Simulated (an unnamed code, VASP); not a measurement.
One calculation of BiSbTe2S, two programs

```
CELL_PARAMETERS angstrom
4.67795 0.00000 0.00000
-2.33898 4.05123 0.00000
0.00000 0.00000 8.62528
ATOMIC_POSITIONS crystal
Sb 0.33333 0.66667 0.50000
Bi 0.33333 0.66667 0.00000
Te 0.66667 0.33333 0.50000
Te 0.00000 0.00000 0.00000
S 0.66667 0.33333 0.00000
```

Alike in both runs: task single point; functional PBE; k mesh 6 × 6 × 2; occupations gaussian, width 0.1 eV; no spin polarisation.

|  | VASP | unnamed code |
| --- | --- | --- |
| version | VASP 6.6.1 | unnamed code |
| potentials or method | VASP PAW PBE potentials, release 64 (Sb, Bi_d, Te, S) | scalar-relativistic, plane waves, PAW |
| plane-wave cutoff (eV) | 520 | 420 |
| valence electrons in the cell | 38 | 68 |

```tsv
	VASP	unnamed code	unnamed code less VASP
gap on the k mesh at the Fermi level (eV)	none	none	-
pressure (GPa)	18.5	18.5	+0.02
traceless stress, the component that is largest in VASP (GPa)	-20.78	-20.77	+0.008
```

A gap of «none» marks a metal or a gap that the smearing closes. With one functional, cell and mesh, what is left measures potentials, basis and numerics. VASP's potentials hold 38 valence electrons a cell and the unnamed code's 68, so a difference there can come from the potentials and not from the codes.

The k mesh is coarse, so the values compare programs but aren't converged. Spin-orbit coupling is off throughout.

Run times:

|  | VASP | unnamed code |
| --- | --- | --- |
| wall time | not given | 14 s |
| run on | 1 core | 1 thread |
| processor | Intel Xeon 6975P-C (Granite Rapids) | AMD EPYC 7R43 (Zen 3) |
| launch command | `mpirun -np 1 vasp_std > vasp.out` | `dft run input.yaml --threads 1 --pin off --max-ram 2560MiB --backend cpu --events-out ev --progress --plain --runs-dir out` |

Each time is that of a single run on a shared host, so it is rough. A time includes anything else that the run computed. The unnamed code was a development build. These times show the scale of the cost.
